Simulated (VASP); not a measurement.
# BaNa2NiP2O8 (P-3m1) in VASP: single point with PBE+U

Aim: the single point of BaNa2NiP2O8 with PBE+U.

Everything below comes from runs of VASP 6.6.1. Logs are shortened: lines on timing, memory, paths and dates and some standing lists are left out, and cuts for length are marked.

## Step 1: The cell of the first run

The structure is trigonal, space group P-3m1 (No. 164). Conventional cell: a = 5.281 Å, b = 5.281 Å, c = 6.959 Å, α = 90.00°, β = 90.00°, γ = 120.00°. Within 3.3 Å of Na (site symmetry 3m) lie 10 O at 2.40 to 2.88 Å and 4 P at 3.05 to 3.09 Å and 3 Ni at 3.30 Å. Within 3.6 Å of Ba (site symmetry -3m) lie 12 O at 2.76 to 3.05 Å and 2 Ni at 3.48 Å and 6 P at 3.49 Å. Within 2.7 Å of Ni (site symmetry -3m) lie 6 O at 2.04 Å. P (site symmetry 3m) has 4 O at 1.52 to 1.53 Å within 2.0 Å. Within 2.0 Å of O (site symmetry 3m) lie 1 P at 1.52 Å. Within 2.1 Å of O (site symmetry m) lie 1 P at 1.53 Å and 1 Ni at 2.04 Å.

## Step 2: Single point, PBE+U, collinear spin, ferromagnetic start

INCAR

```
PREC     = Accurate       # precision mode
ENCUT    = 520            # plane-wave cutoff, eV
EDIFF    = 1E-6           # SCF threshold, eV
ISMEAR   = 0              # smearing method
SIGMA    = 0.05           # smearing width, eV
LREAL    = F              # projectors in reciprocal space
LASPH    = T              # aspherical terms in the spheres
NELM     = 150            # most SCF steps
ALGO     = Normal         # electronic algorithm
ISIF     = 2              # what is computed and relaxed
LWAVE    = F              # write WAVECAR
LCHARG   = F              # write CHGCAR
ISPIN    = 2              # spin polarisation
MAGMOM   = 0 0 0 2 0 0 0 0 0 0 0 0 0 0 # initial moments
LORBIT   = 11             # projections on sites
LMAXMIX  = 4              # l up to which the mixer works
LDAU     = T              # DFT+U
LDAUTYPE = 2            
LDAUL    = -1 -1 2 -1 -1  # shell
LDAUU    = 0 0 6.2 0 0    # U, eV
LDAUJ    = 0 0 0 0 0    
LDAUPRINT= 1            
GGA      = PE             # functional
NBANDS   = 63             # bands
```

KPOINTS

```
regular mesh
0
Gamma
  3 3 2
```

POSCAR

```
BaNa2NiP2O8
1.0
    5.2806000000      0.0000000000      0.0000000000
   -2.6403000000      4.5731337500      0.0000000000
    0.0000000000      0.0000000000      6.9591000000
Na Ba Ni P O
2 1 1 2 8
Direct
    0.3333333300      0.6666666700      0.1809220000
    0.6666666700      0.3333333300      0.8190780000
    0.0000000000      0.0000000000      0.5000000000
    0.0000000000      0.0000000000      0.0000000000
    0.3333333300      0.6666666700      0.7432070000
    0.6666666700      0.3333333300      0.2567930000
    0.3333333300      0.6666666700      0.5253630000
    0.6666666700      0.3333333300      0.4746370000
    0.8229305000      0.6458610000      0.1786850000
    0.8229305000      0.1770695000      0.1786850000
    0.3541390000      0.1770695000      0.1786850000
    0.1770695000      0.3541390000      0.8213150000
    0.1770695000      0.8229305000      0.8213150000
    0.6458610000      0.8229305000      0.8213150000
```

Potentials or basis: VASP PAW PBE potentials, release 64 (Na_pv, Ba_sv, Ni, P, O).

Run with:

```bash
$ cat potpaw_PBE.64/Na_pv/POTCAR potpaw_PBE.64/Ba_sv/POTCAR potpaw_PBE.64/Ni/POTCAR potpaw_PBE.64/P/POTCAR potpaw_PBE.64/O/POTCAR > POTCAR
$ mpirun -np 1 vasp_std > vasp.out
```

OUTCAR:

```text
PREC = Accurate
   ENCUT = 520
   EDIFF = 1E-6
   ISMEAR = 0
   LREAL = F
   LASPH = T
   NELM = 150
   ISIF = 2
   ISPIN = 2
   LORBIT = 11
   GGA = PE

 ion  position               nearest neighbor table
   1  0.333  0.667  0.181-
   2  0.667  0.333  0.819-
   3  0.000  0.000  0.500-  10 2.76  11 2.76  13 2.76  14 2.76   9 2.76  12 2.76   7 3.05   8 3.05
                             8 3.05   7 3.05   8 3.05   7 3.05   4 3.48   4 3.48   6 3.49   5 3.49
   4  0.000  0.000  0.000-  10 2.04  11 2.04  13 2.04  14 2.04   9 2.04  12 2.04   3 3.48   3 3.48

   5  0.333  0.667  0.743-   7 1.52  13 1.53  14 1.53  12 1.53   3 3.49   3 3.49   3 3.49
   6  0.667  0.333  0.257-   8 1.52  10 1.53  11 1.53   9 1.53   3 3.49   3 3.49   3 3.49
   7  0.333  0.667  0.525-   5 1.52   3 3.05   3 3.05   3 3.05
   8  0.667  0.333  0.475-   6 1.52   3 3.05   3 3.05   3 3.05
   9  0.823  0.646  0.179-   6 1.53   4 2.04   3 2.76
  10  0.823  0.177  0.179-   6 1.53   4 2.04   3 2.76
  11  0.354  0.177  0.179-   6 1.53   4 2.04   3 2.76
  12  0.177  0.354  0.821-   5 1.53   4 2.04   3 2.76
  13  0.177  0.823  0.821-   5 1.53   4 2.04   3 2.76
  14  0.646  0.823  0.821-   5 1.53   4 2.04   3 2.76

  LATTYP: Found a hexagonal cell.
 ALAT       =     5.2806000000
 C/A-ratio  =     1.3178616066

  Lattice vectors:

 A1 = (   5.2806000000,   0.0000000000,   0.0000000000)
 A2 = (  -2.6403000000,   4.5731337500,   0.0000000000)
 A3 = (   0.0000000000,   0.0000000000,   6.9591000000)

Analysis of symmetry for initial positions (statically):
=====================================================================
 Subroutine PRICEL returns:
 Original cell was already a primitive cell.

 Routine SETGRP: Setting up the symmetry group for a
 hexagonal supercell.

 Subroutine GETGRP returns: Found 12 space group operations
 (whereof 12 operations were pure point group operations)
 out of a pool of 24 trial point group operations.

The static configuration has the point symmetry D_3d.

Analysis of symmetry for dynamics (positions and initial velocities):
=====================================================================
 Subroutine PRICEL returns:
 Original cell was already a primitive cell.

 Routine SETGRP: Setting up the symmetry group for a
 hexagonal supercell.

 Subroutine GETGRP returns: Found 12 space group operations
 (whereof 12 operations were pure point group operations)
 out of a pool of 24 trial point group operations.

The dynamic configuration has the point symmetry D_3d.

Analysis of structural, dynamic, and magnetic symmetry:
=====================================================================
 Subroutine PRICEL returns:
 Original cell was already a primitive cell.

 Routine SETGRP: Setting up the symmetry group for a
 hexagonal supercell.

 Subroutine GETGRP returns: Found 12 space group operations
 (whereof 12 operations were pure point group operations)
 out of a pool of 24 trial point group operations.

The overall configuration has the point symmetry D_3d.

 Subroutine INISYM returns: Found 12 space group operations
 (whereof 12 operations are pure point group operations),
 and found     1 'primitive' translations

----------------------------------------------------------------------------------------

                                     Primitive cell

  volume of cell :     168.0545

  direct lattice vectors                    reciprocal lattice vectors
     5.280600000  0.000000000  0.000000000     0.189372420  0.109334217  0.000000000
    -2.640300000  4.573133750  0.000000000     0.000000000  0.218668435  0.000000000
     0.000000000  0.000000000  6.959100000     0.000000000  0.000000000  0.143696742

  length of vectors
     5.280600000  5.280600002  6.959100000     0.218668435  0.218668435  0.143696742

  position of ions in fractional coordinates (direct lattice)
     0.333333330  0.666666670  0.180922000
     0.666666670  0.333333330  0.819078000
     0.000000000  0.000000000  0.500000000
     0.000000000  0.000000000  0.000000000
     0.333333330  0.666666670  0.743207000
     0.666666670  0.333333330  0.256793000
     0.333333330  0.666666670  0.525363000
     0.666666670  0.333333330  0.474637000
     0.822930500  0.645861000  0.178685000
[... 114 lines left out ...]
 maximum number of plane-waves:      4538
 NGX is ok and might be reduce to    40

atom =   4  type =  3  l = 2

 onsite density matrix

spin component  1

  1.0012  0.0000 -0.0000  0.0264  0.0000
  0.0000  1.0232  0.0000  0.0000  0.0264
 -0.0000  0.0000  0.9838 -0.0000  0.0000
  0.0264  0.0000 -0.0000  1.0232  0.0000
  0.0000  0.0264  0.0000  0.0000  1.0012

spin component  2

  0.6901 -0.0000 -0.0000 -0.4098  0.0000
 -0.0000  0.4070 -0.0000  0.0000 -0.4098
 -0.0000 -0.0000  0.9821 -0.0000  0.0000
 -0.4098  0.0000 -0.0000  0.4070 -0.0000
  0.0000 -0.4098  0.0000 -0.0000  0.6901

 occupancies and eigenvectors

  o =  0.1150  v =  0.0000  0.0000  0.0000  0.0000  0.0000  0.5803  0.0000  0.0000  0.8144  0.0000      0.0000  0.0000  0.0000  0.0000  0.0000  0.0000  0.0000  0.0000  0.0000  0.0000
  o =  0.1150  v =  0.0000  0.0000  0.0000  0.0000  0.0000  0.0000  0.8144 -0.0000  0.0000  0.5803      0.0000  0.0000  0.0000  0.0000  0.0000  0.0000  0.0000  0.0000  0.0000  0.0000
  o =  0.9821  v =  0.0000  0.0000  0.0000  0.0000  0.0000  0.0000 -0.0000 -1.0000  0.0000  0.0001      0.0000  0.0000  0.0000  0.0000  0.0000  0.0000  0.0000  0.0000  0.0000  0.0000
  o =  0.9821  v =  0.0000  0.0000  0.0000  0.0000  0.0000 -0.8144  0.0000  0.0000  0.5803  0.0000      0.0000  0.0000  0.0000  0.0000  0.0000  0.0000  0.0000  0.0000  0.0000  0.0000
  o =  0.9821  v =  0.0000  0.0000  0.0000  0.0000  0.0000  0.0000  0.5803 -0.0001  0.0000 -0.8144      0.0000  0.0000  0.0000  0.0000  0.0000  0.0000  0.0000  0.0000  0.0000  0.0000
  o =  0.9835  v = -0.8318  0.0000 -0.0000  0.5551  0.0000  0.0000  0.0000  0.0000  0.0000  0.0000      0.0000  0.0000  0.0000  0.0000  0.0000  0.0000  0.0000  0.0000  0.0000  0.0000
  o =  0.9835  v =  0.0000  0.5551  0.0000  0.0000 -0.8318  0.0000  0.0000  0.0000  0.0000  0.0000      0.0000  0.0000  0.0000  0.0000  0.0000  0.0000  0.0000  0.0000  0.0000  0.0000
  o =  0.9838  v =  0.0000 -0.0000  1.0000  0.0000  0.0000  0.0000  0.0000  0.0000  0.0000  0.0000      0.0000  0.0000  0.0000  0.0000  0.0000  0.0000  0.0000  0.0000  0.0000  0.0000
  o =  1.0408  v = -0.5551  0.0000  0.0000 -0.8318  0.0000  0.0000  0.0000  0.0000  0.0000  0.0000      0.0000  0.0000  0.0000  0.0000  0.0000  0.0000  0.0000  0.0000  0.0000  0.0000
  o =  1.0408  v =  0.0000 -0.8318 -0.0000 -0.0000 -0.5551  0.0000  0.0000  0.0000  0.0000  0.0000      0.0000  0.0000  0.0000  0.0000  0.0000  0.0000  0.0000  0.0000  0.0000  0.0000

 number of electron      91.9999985 magnetization       1.9999999

 Free energy of the ion-electron system (eV)
  ---------------------------------------------------
  ext. energy  EPLUGINS =         0.00000000
  ---------------------------------------------------
  free energy    TOTEN  =       -89.87523603 eV

  energy without entropy =      -89.87523603  energy(sigma->0) =      -89.87523603

 E-fermi :   2.8237     XC(G=0): -10.2875

 val. band max:        2.5044456473   @ k =   0.0000   0.0000   0.5000
 cond. band min:       6.7104544694   @ k =   0.3333  -0.0000   0.5000
 fundamental gap:      4.2060088221
 Fermi energy:         2.8236923394

 spin component 1

 k-point     1 :       0.0000    0.0000    0.0000
  band No.  band energies     occupation
      1     -22.1386      1.00000
      2     -19.0761      1.00000
      3     -19.0697      1.00000
      4     -19.0615      1.00000
      5     -19.0615      1.00000
      6     -19.0560      1.00000
[... 355 lines left out ...]
     57      12.4529      0.00000
     58      12.8573      0.00000
 Fermi energy:         2.8236923394

 spin component 2

 k-point     1 :       0.0000    0.0000    0.0000
  band No.  band energies     occupation
      1     -22.1386      1.00000
      2     -19.0760      1.00000
      3     -19.0696      1.00000
      4     -19.0615      1.00000
      5     -19.0615      1.00000
      6     -19.0561      1.00000
[... 355 lines left out ...]
     57      12.4968      0.00000
     58      12.8745      0.00000
 [bands above 58 left out]

------------------------ aborting loop because EDIFF is reached ----------------------------------------

  FORCE on cell =-STRESS in cart. coord.  units (eV):
  Direction    XX          YY          ZZ          XY          YZ          ZX
  --------------------------------------------------------------------------------------
  -------------------------------------------------------------------------------------
  Total        8.1456457      8.1456457      7.0898418      0.0000000     -0.0000000     -0.0000000
  in kB       77.6579365     77.6579366     67.5922452      0.0000000     -0.0000000     -0.0000000
  external PRESSURE =      74.3027061 kB  Pullay stress =       0.0000000 kB

 VOLUME and BASIS-vectors are now :
 -----------------------------------------------------------------------------
  energy-cutoff  :      520.00
  volume of cell :      168.05
      direct lattice vectors                 reciprocal lattice vectors
     5.280600000  0.000000000  0.000000000     0.189372420  0.109334217  0.000000000
    -2.640300000  4.573133750  0.000000000     0.000000000  0.218668435  0.000000000
     0.000000000  0.000000000  6.959100000     0.000000000  0.000000000  0.143696742

 POSITION                                       TOTAL-FORCE (eV/Angst)
 -----------------------------------------------------------------------------------
     -0.00000      3.04876      1.25905        -0.000000     -0.000000     -0.062799
      2.64030      1.52438      5.70005         0.000000     -0.000000      0.062799
      0.00000      0.00000      3.47955        -0.000000     -0.000000      0.000000
      0.00000      0.00000      0.00000         0.000000     -0.000000      0.000000
     -0.00000      3.04876      5.17205        -0.000000     -0.000000      0.134360
      2.64030      1.52438      1.78705         0.000000     -0.000000     -0.134360
     -0.00000      3.04876      3.65605         0.000000     -0.000000     -1.089315
      2.64030      1.52438      3.30305         0.000000     -0.000000      1.089315
      2.64030      2.95361      1.24349         0.000000      1.086238     -0.267414
      3.87805      0.80976      1.24349         0.940710     -0.543119     -0.267414
      1.40255      0.80976      1.24349        -0.940710     -0.543119     -0.267414
      0.00000      1.61953      5.71561         0.000000     -1.086238      0.267414
     -1.23775      3.76337      5.71561        -0.940710      0.543119      0.267414
      1.23775      3.76337      5.71561         0.940710      0.543119      0.267414
 -----------------------------------------------------------------------------------
    total drift:                               -0.000000      0.000000      0.000000

  FREE ENERGIE OF THE ION-ELECTRON SYSTEM (eV)
  ---------------------------------------------------
  free  energy   TOTEN  =       -89.8752360286 eV

  energy  without entropy=      -89.8752360286  energy(sigma->0) =      -89.87523603

 total charge

# of ion       s       p       d       tot
------------------------------------------
    1        0.036   5.978   0.000   6.014
    2        0.036   5.978   0.000   6.014
    3        1.999   5.650   0.254   7.903
    4        0.302   0.412   8.182   8.895
    5        0.918   1.563   0.000   2.481
    6        0.918   1.563   0.000   2.481
    7        1.566   3.590   0.000   5.156
    8        1.566   3.590   0.000   5.156
    9        1.559   3.632   0.000   5.190
   10        1.559   3.632   0.000   5.190
   11        1.559   3.632   0.000   5.190
   12        1.559   3.632   0.000   5.190
   13        1.559   3.632   0.000   5.190
   14        1.559   3.632   0.000   5.190
--------------------------------------------------
tot         16.693  50.113   8.436  75.242

 magnetization (x)

# of ion       s       p       d       tot
------------------------------------------
    1       -0.000  -0.000   0.000  -0.000
    2       -0.000  -0.000   0.000  -0.000
    3       -0.000  -0.000  -0.000  -0.001
    4        0.006   0.006   1.853   1.865
    5        0.004   0.008   0.000   0.012
    6        0.004   0.008   0.000   0.012
    7        0.000   0.007   0.000   0.007
    8        0.000   0.007   0.000   0.007
    9        0.004   0.014   0.000   0.018
   10        0.004   0.014   0.000   0.018
   11        0.004   0.014   0.000   0.018
   12        0.004   0.014   0.000   0.018
   13        0.004   0.014   0.000   0.018
   14        0.004   0.014   0.000   0.018
--------------------------------------------------
tot          0.040   0.119   1.853   2.012
```

Wall time 3.9 min (1 thread of Intel Xeon 8481C, shared host); peak memory 0.41 GiB.

Results:

- Free energy: -89.8752 eV
- Pressure: 7.4 GPa
- Largest force: 1.119 eV/Å
- Band gap on the k mesh: 4.21 eV (least direct gap 4.26 eV)
- Net moment: 2.00 μB per cell
- Site moments: Na -0.00; Ba -0.00; Ni +1.86; P +0.01; O +0.01, +0.02 (each value once) μB
- Valence electrons inside the program's atomic spheres: Na 6.01; Ba 7.90; Ni 8.89; P 2.48; O 5.16, 5.19 (each value once)

Forces on the atoms (eV/Å):
```
Na   0.000  0.000 -0.063
Na   0.000  0.000  0.063
Ba   0.000  0.000  0.000
Ni   0.000  0.000  0.000
P    0.000  0.000  0.134
P    0.000  0.000 -0.134
O    0.000  0.000 -1.089
O    0.000  0.000  1.089
O    0.000  1.086 -0.267
O    0.941 -0.543 -0.267
O   -0.941 -0.543 -0.267
O    0.000 -1.086  0.267
O   -0.941  0.543  0.267
O    0.941  0.543  0.267
```

Levels at points of the mesh, in eV from the valence-band top:
Spin up:
| k point | band 45 | band 46 | band 47 | band 48 | band 49 | band 50 |
| --- | --- | --- | --- | --- | --- | --- |
| (0.00, 0.00, 0.00) | -0.36 | -0.30 | -0.05 | 5.11 | 6.99 | 7.67 |
| (0.00, 0.00, 0.50) | -0.05 | 0.00 | 0.00 | 6.26 | 6.42 | 7.50 |
Spin down:
| k point | band 42 | band 43 | band 44 | band 45 | band 46 | band 47 | band 48 | band 49 |
| --- | --- | --- | --- | --- | --- | --- | --- | --- |
| (0.00, 0.00, 0.00) | -0.37 | -0.37 | -0.28 | -0.03 | 4.42 | 4.42 | 5.14 | 7.02 |
| (0.00, 0.00, 0.50) | -0.27 | -0.08 | -0.08 | -0.03 | 4.43 | 4.43 | 6.27 | 6.47 |

Eigenvalues of the final occupation matrices:
| site | spin | trace | eigenvalues |
| --- | --- | --- | --- |
| site 4 d | 1 | 5.03 | 0.98 0.98 0.98 1.04 1.04 |
| site 4 d | 2 | 3.18 | 0.11 0.11 0.98 0.98 0.98 |

Caveat: the k points lie up to 0.46 Å⁻¹ apart; spin-orbit coupling is left out, which moves the levels of the heavy elements; a cell with one magnetic atom can't hold antiferromagnetic order, which such compounds often take; forces of over 1 eV/Å act on the atoms, so gaps and moduli don't describe the material at rest. The state reached can hang on the start; a lower one may exist.
